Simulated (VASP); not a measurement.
# W2Cl3 (P-3m1) in VASP: a series of runs

The runs below take W2Cl3 through single point, relaxation of shape and atoms at fixed volume, with PBE.

All numbers are computed with VASP 6.6.1; they aren't measurements. Logs are shortened: lines on timing, memory, paths and dates and some standing lists are left out, and cuts for length are marked.

### Step 1. The cell of the first run

The structure is trigonal, space group P-3m1 (No. 164). The conventional cell has a = 3.137 Å, b = 3.137 Å, c = 11.890 Å, α = 90.00°, β = 90.00°, γ = 120.00°. W (site symmetry 3m) has 3 Cl at 2.52 Å and 9 W at 2.65 to 3.14 Å within 3.3 Å. Cl (site symmetry 3m) has 3 W at 2.52 Å and 6 Cl at 3.14 Å within 3.3 Å. Cl (site symmetry -3m) has 12 Cl at 3.14 to 3.69 Å within 4.1 Å.

### Step 2. Single point, PBE

File INCAR:

```
SYSTEM = W2Cl3
ALGO = Normal
EDIFF = 1E-6
ENCUT = 500
GGA = PE
GGA_COMPAT = .FALSE.
ISIF = 2
ISMEAR = 0
LASPH = .TRUE.
LCHARG = .FALSE.
LREAL = .FALSE.
LWAVE = .FALSE.
NBANDS = 32
NELM = 120
PREC = Accurate
SIGMA = 0.1
```

File KPOINTS:

```
k-points
0
G
  6 6 2
  0 0 0
```

File POSCAR:

```
W2Cl3
1.0
    3.1374970401      0.0000000000      0.0000000000
   -1.5687485200      2.7171521410      0.0000000000
    0.0000000000      0.0000000000     11.8896914411
W Cl
2 3
Direct
    0.3333333333      0.6666666667      0.5813903101
    0.6666666667      0.3333333333      0.4186096899
    0.6666666667      0.3333333333      0.7292311344
    0.3333333333      0.6666666667      0.2707688656
    0.0000000000      0.0000000000      0.0000000000
```

Potentials or basis: VASP PAW PBE potentials, release 64 (W_sv, Cl).

On the command line:

```sh
$ cat potpaw_PBE.64/W_sv/POTCAR potpaw_PBE.64/Cl/POTCAR > POTCAR
$ mpirun -np 1 vasp_std > vasp.out
```

OUTCAR:

```text
SYSTEM = W2Cl3
   EDIFF = 1E-6
   ENCUT = 500
   GGA = PE
   ISIF = 2
   ISMEAR = 0
   LASPH = .TRUE.
   LREAL = .FALSE.
   NELM = 120
   PREC = Accurate

 ion  position               nearest neighbor table
   1  0.333  0.667  0.581-   3 2.52   3 2.52   3 2.52   2 2.65   2 2.65   2 2.65
   2  0.667  0.333  0.419-   4 2.52   4 2.52   4 2.52   1 2.65   1 2.65   1 2.65
   3  0.667  0.333  0.729-   1 2.52   1 2.52   1 2.52
   4  0.333  0.667  0.271-   2 2.52   2 2.52   2 2.52
   5  0.000  0.000  0.000-

  LATTYP: Found a hexagonal cell.
 ALAT       =     3.1374970401
 C/A-ratio  =     3.7895466638

  Lattice vectors:

 A1 = (   3.1374970401,   0.0000000000,   0.0000000000)
 A2 = (  -1.5687485200,   2.7171521410,   0.0000000000)
 A3 = (   0.0000000000,   0.0000000000,  11.8896914411)

Analysis of symmetry for initial positions (statically):
=====================================================================
 Subroutine PRICEL returns:
 Original cell was already a primitive cell.

 Routine SETGRP: Setting up the symmetry group for a
 hexagonal supercell.

 Subroutine GETGRP returns: Found 12 space group operations
 (whereof 12 operations were pure point group operations)
 out of a pool of 24 trial point group operations.

The static configuration has the point symmetry D_3d.

Analysis of symmetry for dynamics (positions and initial velocities):
=====================================================================
 Subroutine PRICEL returns:
 Original cell was already a primitive cell.

 Routine SETGRP: Setting up the symmetry group for a
 hexagonal supercell.

 Subroutine GETGRP returns: Found 12 space group operations
 (whereof 12 operations were pure point group operations)
 out of a pool of 24 trial point group operations.

The dynamic configuration has the point symmetry D_3d.

 Subroutine INISYM returns: Found 12 space group operations
 (whereof 12 operations are pure point group operations),
 and found     1 'primitive' translations

----------------------------------------------------------------------------------------

                                     Primitive cell

  volume of cell :     101.3603

  direct lattice vectors                    reciprocal lattice vectors
[... 80 lines left out ...]
   ENCUT  =  500.0 eV  36.75 Ry    6.06 a.u.   5.72  5.72 21.68*2*pi/ulx,y,z
   NELM   =    120;   NELMIN=  2; NELMDL= -5     # of ELM steps
   EDIFF  = 0.1E-05   stopping-criterion for ELM
   LREAL  =      F    real-space projection
   EDIFFG = 0.1E-04   stopping-criterion for IOM
   NSW    =      0    number of steps for IOM
   IBRION =     -1    ionic relax: 0-MD 1-quasi-New 2-CG
   NFREE  =      0    steps in history (QN), initial steepest desc. (CG)
   ISIF   =      2    stress and relaxation
   ISYM   =      2    0-nonsym 1-usesym 2-fastsym
   POTIM  = 0.5000    time-step for ionic-motion
   TEBEG  =    0.0;   TEEND  =   0.0 temperature during run
   PSTRESS=    0.0 pullay stress
   NELECT =      49.0000    total number of electrons
   NUPDOWN=      -1.0000    fix difference up-down
   EMIN   =  10.00;   EMAX   =-10.00  energy-range for DOS
   EFERMI =   0.00;   METHOD = LEGACY
   ISMEAR =     0;   SIGMA  =   0.10  broadening in eV -4-tet -1-fermi 0-gaus
   EFERMI_NEDOS =   21; number of points for ismear=-14 and -15
   IALGO  =     38    algorithm
   IMIX   =      4    mixing-type and parameters
     AMIX     =   0.40;   BMIX     =  1.00
     AMIX_MAG =   1.60;   BMIX_MAG =  1.00
  volume/ion in A,a.u.               =      20.27       136.80
  Fermi-wavevector in a.u.,A,eV,Ry     =   1.284845  2.428006 22.460877  1.650828
  Thomas-Fermi vector in A             =   2.417015
   LORBIT       =      0    0 simple, 1 ext, 2 COOP (PROOUT), +10 PAW based schemes
   GGA     = PE    functional components
   LHFCALC =     F    Hartree Fock is set to
   AEXX    =    0.0000 exact exchange contribution
   IVDW    =     0    specifies the selected vdW correction
   LEPSILON=     F    determine dielectric tensor
   LRPA    =     F    only Hartree local field effects (RPA)
 non-spin polarized calculation
 Gauss-broadening in eV      SIGMA  =   0.10
  energy-cutoff  :      500.00
  volume of cell :      101.36
 maximum number of plane-waves:      2588
 NGX is ok and might be reduce to    24

 number of electron      49.0000001 magnetization

 Free energy of the ion-electron system (eV)
  ---------------------------------------------------
  ext. energy  EPLUGINS =         0.00000000
  ---------------------------------------------------
  free energy    TOTEN  =       -31.88648881 eV

  energy without entropy =      -31.87072307  energy(sigma->0) =      -31.87860594

 E-fermi :   5.1586     XC(G=0): -10.3632

 val. band max:        5.0656286318   @ k =   0.5000   0.0000   0.0000
 cond. band min:       5.2373000123   @ k =   0.3333   0.0000   0.5000
 fundamental gap:      0.1716713805
 Fermi energy:         5.1586244683

 k-point     1 :       0.0000    0.0000    0.0000
  band No.  band energies     occupation
      1     -68.9392      2.00000
      2     -68.8114      2.00000
      3     -33.5154      2.00000
      4     -33.0461      2.00000
      5     -33.0461      2.00000
      6     -32.7941      2.00000
[... 479 lines left out ...]
     31      11.5473      0.00000
     32      11.5473      0.00000

------------------------ aborting loop because EDIFF is reached ----------------------------------------

  FORCE on cell =-STRESS in cart. coord.  units (eV):
  Direction    XX          YY          ZZ          XY          YZ          ZX
  --------------------------------------------------------------------------------------
  -------------------------------------------------------------------------------------
  Total       -0.2491182     -0.2491182      0.0059104     -0.0000000      0.0000000     -0.0000000
  in kB       -3.9377508     -3.9377508      0.0934240     -0.0000000      0.0000000     -0.0000000
  external PRESSURE =      -2.5940259 kB  Pullay stress =       0.0000000 kB

 VOLUME and BASIS-vectors are now :
 -----------------------------------------------------------------------------
  energy-cutoff  :      500.00
  volume of cell :      101.36
      direct lattice vectors                 reciprocal lattice vectors
     3.137497040  0.000000000  0.000000000     0.318725400  0.184016196  0.000000000
    -1.568748520  2.717152141  0.000000000     0.000000000  0.368032391  0.000000000
     0.000000000  0.000000000 11.889691441     0.000000000  0.000000000  0.084106472

 POSITION                                       TOTAL-FORCE (eV/Angst)
 -----------------------------------------------------------------------------------
     -0.00000      1.81143      6.91255         0.000000      0.000000      0.206902
      1.56875      0.90572      4.97714         0.000000      0.000000     -0.206902
      1.56875      0.90572      8.67033         0.000000     -0.000000     -0.023971
     -0.00000      1.81143      3.21936        -0.000000      0.000000      0.023971
      0.00000      0.00000      0.00000         0.000000      0.000000     -0.000000
 -----------------------------------------------------------------------------------
    total drift:                               -0.000000      0.000000      0.000000

  FREE ENERGIE OF THE ION-ELECTRON SYSTEM (eV)
  ---------------------------------------------------
  free  energy   TOTEN  =       -31.8864888075 eV

  energy  without entropy=      -31.8707230676  energy(sigma->0) =      -31.87860594
```

Wall time 42 s (1 thread of Intel Xeon 8481C, shared host); peak memory 0.22 GiB.

Results:

```yaml
Free_energy: -31.8865 eV
Pressure: -0.3 GPa
Largest_force: 0.207 eV/Å
Band_gap_on_the_k_mesh: zero (an odd number of electrons rules out a gap without spin polarisation)
```

Forces on the atoms (eV/Å):
```
W    0.000  0.000  0.207
W    0.000  0.000 -0.207
Cl   0.000  0.000 -0.024
Cl   0.000  0.000  0.024
Cl   0.000  0.000  0.000
```

Caveat: the k points lie up to 0.39 Å⁻¹ apart, too coarse for converged energies and pressures of a metal; spin-orbit coupling is left out, which moves the levels of the heavy elements; this functional lacks dispersion, which binds layers or chains, so the pressure and a relaxed spacing across them are unreliable; an odd number of electrons without spin polarisation forces a metal; a magnetic or distorted state may lie lower.

### Step 3. Relaxation of shape and atoms at fixed volume, PBE (18.84 Å³/atom)

This run uses another cell than the first one, of 18.84 Å³/atom.

File INCAR:

```
SYSTEM = W2Cl3
ALGO = Normal
EDIFF = 1E-7
EDIFFG = -0.01
ENCUT = 500
GGA = PE
GGA_COMPAT = .False.
IBRION = 2
ISIF = 4
ISMEAR = 0
LASPH = .True.
LCHARG = .False.
LREAL = .False.
LWAVE = .False.
NELM = 120
NELMIN = 4
NSW = 50
PREC = Accurate
SIGMA = 0.1
```

File KPOINTS:

```
k-points
0
Gamma
  12 12 4
  0 0 0
```

File POSCAR:

```
W2Cl3
1.0
    3.0963764072      0.0000000000      0.0000000000
   -1.5481882036      2.6815406283      0.0000000000
    0.0000000000      0.0000000000     11.3480392300
W Cl
2 3
Direct
    0.3333333333      0.6666666667      0.5839161224
    0.6666666667      0.3333333333      0.4160838776
    0.6666666667      0.3333333333      0.7375689071
    0.3333333333      0.6666666667      0.2624310929
    0.0000000000      0.0000000000      0.0000000000
```

Potentials or basis: VASP PAW PBE potentials, release 64 (W_sv, Cl).

On the command line:

```sh
$ cat potpaw_PBE.64/W_sv/POTCAR potpaw_PBE.64/Cl/POTCAR > POTCAR
$ mpirun -np 1 vasp_std > vasp.out
```

Run time: 17 min. Hardware: 1 thread of Oxide Virtual Turin-like, shared host; peak memory 0.28 GiB.

The run converged. Its results:

- Free energy: -31.8793 eV
- Energy gained by relaxing: 6.1 meV/atom
- Ionic steps: 8
- Pressure after relaxing: 2.3 GPa
- Band gap on the k mesh: zero (an odd number of electrons rules out a gap without spin polarisation)

The path:
```csv
step,energy change (eV),largest force (eV/Å),pressure (GPa),volume (Å³)
1,0.0000,0.3992,5.41,94.22
2,-0.0163,0.1864,3.75,94.22
3,-0.0163,0.1774,3.68,94.22
4,-0.0236,0.1103,3.23,94.22
5,-0.0293,0.0992,2.01,94.22
6,-0.0302,0.0618,2.33,94.22
7,-0.0304,0.0393,2.23,94.22
8,-0.0305,0.0011,2.27,94.22
```

Final structure:
```cif
data_structure
_symmetry_space_group_name_H-M 'P 1'
_symmetry_Int_Tables_number 1
_cell_length_a 3.1151
_cell_length_b 3.1151
_cell_length_c 11.2120
_cell_angle_alpha 90.000
_cell_angle_beta 90.000
_cell_angle_gamma 120.000
_cell_volume 94.22
loop_
_atom_site_label
_atom_site_type_symbol
_atom_site_fract_x
_atom_site_fract_y
_atom_site_fract_z
_atom_site_occupancy
W1 W 0.33333 0.66667 0.58630 1
W2 W 0.66667 0.33333 0.41370 1
Cl1 Cl 0.66667 0.33333 0.74306 1
Cl2 Cl 0.33333 0.66667 0.25694 1
Cl3 Cl 0.00000 0.00000 0.00000 1
```

Levels at points of the mesh, in eV from the Fermi level:
```csv
k point,band 20,band 21,band 22,band 23,band 24,band 25,band 26,band 27,band 28,band 29
"(0.00, 0.00, 0.00)",-1.53,-1.52,-1.52,-0.36,-0.36,0.64,0.73,0.73,2.34,2.34
"(0.50, 0.00, 0.00)",-2.88,-2.72,-1.01,-0.36,-0.10,0.21,2.55,2.81,3.16,3.64
"(0.00, 0.00, 0.50)",-1.52,-1.52,-1.41,-0.36,-0.36,0.65,0.73,0.73,2.34,2.34
"(0.50, 0.00, 0.50)",-2.78,-2.69,-1.08,-0.26,-0.20,0.19,2.68,2.81,3.17,3.52
```

Caveat: spin-orbit coupling is left out, which moves the levels of the heavy elements; this functional lacks dispersion, which binds layers or chains, so the pressure and a relaxed spacing across them are unreliable; an odd number of electrons without spin polarisation forces a metal; a magnetic or distorted state may lie lower.

The gap in the log of VASP goes by the Fermi energy; the results here count the filled bands.